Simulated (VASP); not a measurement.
# AgCl (F-43m) in VASP: further runs, part 2 of 2

VASP 6.6.1.

**5. Single point, PBE (27.56 Å³/atom)**

Input file INCAR:

```
SYSTEM = AgCl
ALGO     = Normal         ! electronic algorithm
EDIFF    = 1E-6           ! SCF threshold, eV
ENCUT    = 500            ! plane-wave cutoff, eV
GGA      = PE             ! functional
GGA_COMPAT= .False.      
ISIF     = 2              ! what is computed and relaxed
ISMEAR   = 0              ! smearing method
LASPH    = .True.         ! aspherical terms in the spheres
LCHARG   = .False.        ! write CHGCAR
LREAL    = .False.        ! projectors in reciprocal space
LWAVE    = .False.        ! write WAVECAR
NBANDS   = 16             ! bands
NELM     = 120            ! most SCF steps
PREC     = Accurate       ! precision mode
SIGMA    = 0.02           ! smearing width, eV
```

Input file KPOINTS:

```
k-points
0
Gamma
  8 8 8
  0 0 0
```

Input file POSCAR:

```
AgCl
1.0
    0.0000000000      3.0207000000      3.0207000000
    3.0207000000      0.0000000000      3.0207000000
    3.0207000000      3.0207000000      0.0000000000
Ag Cl
1 1
Direct
    0.0000000000      0.0000000000      0.0000000000
    0.2500000000      0.2500000000      0.2500000000
```

Potentials or basis: VASP PAW PBE potentials, release 64 (Ag, Cl).

Started as:

```bash
$ cat potpaw_PBE.64/Ag/POTCAR potpaw_PBE.64/Cl/POTCAR > POTCAR
$ mpirun -np 1 vasp_std > vasp.out
```

OUTCAR:

```text
SYSTEM = AgCl
   EDIFF = 1E-6
   ENCUT = 500
   GGA = PE
   ISIF = 2
   ISMEAR = 0
   LASPH = .True.
   LREAL = .False.
   NELM = 120
   PREC = Accurate

 ion  position               nearest neighbor table
   1  0.000  0.000  0.000-   2 2.62   2 2.62   2 2.62   2 2.62
   2  0.250  0.250  0.250-   1 2.62   1 2.62   1 2.62   1 2.62

  LATTYP: Found a face centered cubic cell.
 ALAT       =     6.0414000000

  Lattice vectors:

 A1 = (   0.0000000000,   3.0207000000,   3.0207000000)
 A2 = (   3.0207000000,   0.0000000000,   3.0207000000)
 A3 = (   3.0207000000,   3.0207000000,   0.0000000000)

Analysis of symmetry for initial positions (statically):
=====================================================================
 Subroutine PRICEL returns:
 Original cell was already a primitive cell.

 Routine SETGRP: Setting up the symmetry group for a
 face centered cubic supercell.

 Subroutine GETGRP returns: Found 24 space group operations
 (whereof 24 operations were pure point group operations)
 out of a pool of 48 trial point group operations.

The static configuration has the point symmetry T_d .

Analysis of symmetry for dynamics (positions and initial velocities):
=====================================================================
 Subroutine PRICEL returns:
 Original cell was already a primitive cell.

 Routine SETGRP: Setting up the symmetry group for a
 face centered cubic supercell.

 Subroutine GETGRP returns: Found 24 space group operations
 (whereof 24 operations were pure point group operations)
 out of a pool of 48 trial point group operations.

The dynamic configuration has the point symmetry T_d .

 Subroutine INISYM returns: Found 24 space group operations
 (whereof 24 operations are pure point group operations),
 and found     1 'primitive' translations
[... 103 lines left out ...]
   POTIM  = 0.5000    time-step for ionic-motion
   TEBEG  =    0.0;   TEEND  =   0.0 temperature during run
   PSTRESS=    0.0 pullay stress
   NELECT =      18.0000    total number of electrons
   NUPDOWN=      -1.0000    fix difference up-down
   EMIN   =  10.00;   EMAX   =-10.00  energy-range for DOS
   EFERMI =   0.00;   METHOD = LEGACY
   ISMEAR =     0;   SIGMA  =   0.02  broadening in eV -4-tet -1-fermi 0-gaus
   EFERMI_NEDOS =   21; number of points for ismear=-14 and -15
   IALGO  =     38    algorithm
   IMIX   =      4    mixing-type and parameters
     AMIX     =   0.40;   BMIX     =  1.00
     AMIX_MAG =   1.60;   BMIX_MAG =  1.00
  volume/ion in A,a.u.               =      27.56       186.00
  Fermi-wavevector in a.u.,A,eV,Ry     =   1.127322  2.130330 17.291038  1.270855
  Thomas-Fermi vector in A             =   2.264008
   LORBIT       =      0    0 simple, 1 ext, 2 COOP (PROOUT), +10 PAW based schemes
   GGA     = PE    functional components
   LHFCALC =     F    Hartree Fock is set to
   AEXX    =    0.0000 exact exchange contribution
   IVDW    =     0    specifies the selected vdW correction
   LEPSILON=     F    determine dielectric tensor
   LRPA    =     F    only Hartree local field effects (RPA)
 non-spin polarized calculation
 Gauss-broadening in eV      SIGMA  =   0.02
  energy-cutoff  :      500.00
  volume of cell :       55.13
 maximum number of plane-waves:      1424
   NGX = 15   NGY = 15   NGZ = 15

 number of electron      17.9999993 magnetization

 Free energy of the ion-electron system (eV)
  ---------------------------------------------------
  ext. energy  EPLUGINS =         0.00000000
  ---------------------------------------------------
  free energy    TOTEN  =        -5.45293086 eV

  energy without entropy =       -5.45293086  energy(sigma->0) =       -5.45293086

 E-fermi :   1.6584     XC(G=0):  -8.4119

 val. band max:        1.4856658725   @ k =   0.0000   0.0000   0.0000
 cond. band min:       2.7686325993   @ k =   0.0000   0.0000   0.0000
 fundamental gap:      1.2829667268
 Fermi energy:         1.6583889576

 k-point     1 :       0.0000    0.0000    0.0000
  band No.  band energies     occupation
      1     -13.2263      2.00000
      2      -2.4472      2.00000
      3      -2.4472      2.00000
      4      -2.4472      2.00000
      5      -0.5560      2.00000
      6      -0.5560      2.00000
[... 433 lines left out ...]
      3      -2.3098      2.00000
      4      -2.1276      2.00000
      5      -0.5918      2.00000
      6      -0.4968      2.00000
[... 8 lines left out ...]
     15      14.3505      0.00000
     16      15.1915      0.00000

 [... further k-points ...]
[... 5 lines left out ...]
  --------------------------------------------------------------------------------------
  -------------------------------------------------------------------------------------
  Total        0.0605516      0.0605516      0.0605516      0.0000000      0.0000000      0.0000000
  in kB        1.7598827      1.7598827      1.7598827      0.0000000      0.0000000      0.0000000
  external PRESSURE =       1.7598827 kB  Pullay stress =       0.0000000 kB

 VOLUME and BASIS-vectors are now :
 -----------------------------------------------------------------------------
  energy-cutoff  :      500.00
  volume of cell :       55.13
      direct lattice vectors                 reciprocal lattice vectors
     0.000000000  3.020700000  3.020700000    -0.165524547  0.165524547  0.165524547
     3.020700000  0.000000000  3.020700000     0.165524547 -0.165524547  0.165524547
     3.020700000  3.020700000  0.000000000     0.165524547  0.165524547 -0.165524547

 POSITION                                       TOTAL-FORCE (eV/Angst)
 -----------------------------------------------------------------------------------
      0.00000      0.00000      0.00000         0.000000      0.000000     -0.000000
      1.51035      1.51035      1.51035        -0.000000      0.000000      0.000000
 -----------------------------------------------------------------------------------
    total drift:                               -0.000000     -0.000000     -0.000000

  FREE ENERGIE OF THE ION-ELECTRON SYSTEM (eV)
  ---------------------------------------------------
  free  energy   TOTEN  =        -5.4529308563 eV

  energy  without entropy=       -5.4529308563  energy(sigma->0) =       -5.45293086
```

OSZICAR:

```text
N       E                     dE             d eps       ncg     rms          rms(c)
DAV:   1     0.987478575020E+02    0.98748E+02   -0.81915E+03   960   0.952E+02
DAV:   2    -0.157181386418E+01   -0.10032E+03   -0.93124E+02  1128   0.213E+02
DAV:   3    -0.561013082683E+01   -0.40383E+01   -0.40270E+01  1192   0.445E+01
DAV:   4    -0.564516709819E+01   -0.35036E-01   -0.35033E-01  1176   0.443E+00
DAV:   5    -0.564576580470E+01   -0.59871E-03   -0.59870E-03  1176   0.575E-01    0.530E+00
DAV:   6    -0.545598556448E+01    0.18978E+00   -0.28466E-01  1224   0.660E+00    0.368E+00
DAV:   7    -0.545255687057E+01    0.34287E-02   -0.10281E-01  1032   0.209E+00    0.192E+00
DAV:   8    -0.545250234517E+01    0.54525E-04   -0.59343E-03  1112   0.780E-01    0.250E-01
DAV:   9    -0.545271376254E+01   -0.21142E-03   -0.68693E-04  1144   0.351E-01    0.465E-02
DAV:  10    -0.545291837023E+01   -0.20461E-03   -0.26210E-04  1064   0.111E-01    0.400E-02
DAV:  11    -0.545292986741E+01   -0.11497E-04   -0.10419E-05  1240   0.226E-02    0.568E-03
DAV:  12    -0.545293085630E+01   -0.98889E-06   -0.10327E-06  1000   0.794E-03
   1 F= -.54529309E+01 E0= -.54529309E+01  d E =-.268682E-36
```

stdout:

```text
POSCAR found type information on POSCAR AgCl
 POSCAR found :  2 types and       2 ions
 scaLAPACK will be used
 LDA part: xc-table for (Slater+PW92), standard interpolation
 POSCAR, INCAR and KPOINTS ok, starting setup
 FFT: planning ... GRIDC
 FFT: planning ... GRID_SOFT
 FFT: planning ... GRID
 WAVECAR not read
 entering main loop
```

Run time: 15 s. Hardware: 1 thread of AMD EPYC 7R43 (Zen 3), shared host; peak memory 0.15 GiB.

What came out:

```yaml
Free_energy: -5.4529 eV
Pressure: 0.2 GPa
Band_gap_on_the_k_mesh: 1.28 eV
```

Levels at points of the mesh, in eV from the valence-band top:
```csv
k point,band 6,band 7,band 8,band 9,band 10,band 11,band 12,band 13
"(0.00, 0.00, 0.00)",-2.04,0.00,0.00,0.00,1.28,8.11,8.11,8.11
"(0.50, 0.00, 0.00)",-1.98,-1.90,-0.55,-0.55,3.75,6.66,8.45,8.45
"(0.50, 0.50, 0.00)",-1.90,-1.66,-1.29,-1.29,4.86,5.37,8.68,10.56
```

A k mesh can miss the band edges.

**6. Overview**

| cell | k mesh | smearing | gap on the mesh (eV) | pressure (GPa) |
| --- | --- | --- | --- | --- |
| a = 4.272 Å, angles 60.0°, 2 atoms | 6 × 6 × 6 | gaussian 0.05 eV | 1.28 | 0.2 |
| a = 4.495 Å, angles 60.0°, 2 atoms | 6 × 6 × 6 | gaussian 0.05 eV | 1.46 | -3.1 |
| a = 4.457 Å, angles 60.0°, 2 atoms | 6 × 6 × 6 | gaussian 0.05 eV | 1.43 | -2.7 |
| a = 4.272 Å, angles 60.0°, 2 atoms | 8 × 8 × 8 | gaussian 0.02 eV | 1.28 | 0.2 |

Alike in all rows: task single point; level PBE; potentials or basis VASP PAW PBE potentials, release 64 (Ag, Cl); no spin polarisation; cutoff (eV) 500.

Caveats: the cell stands under tension (at least some runs).

Absolute energies hang on the potentials; compare differences alone.
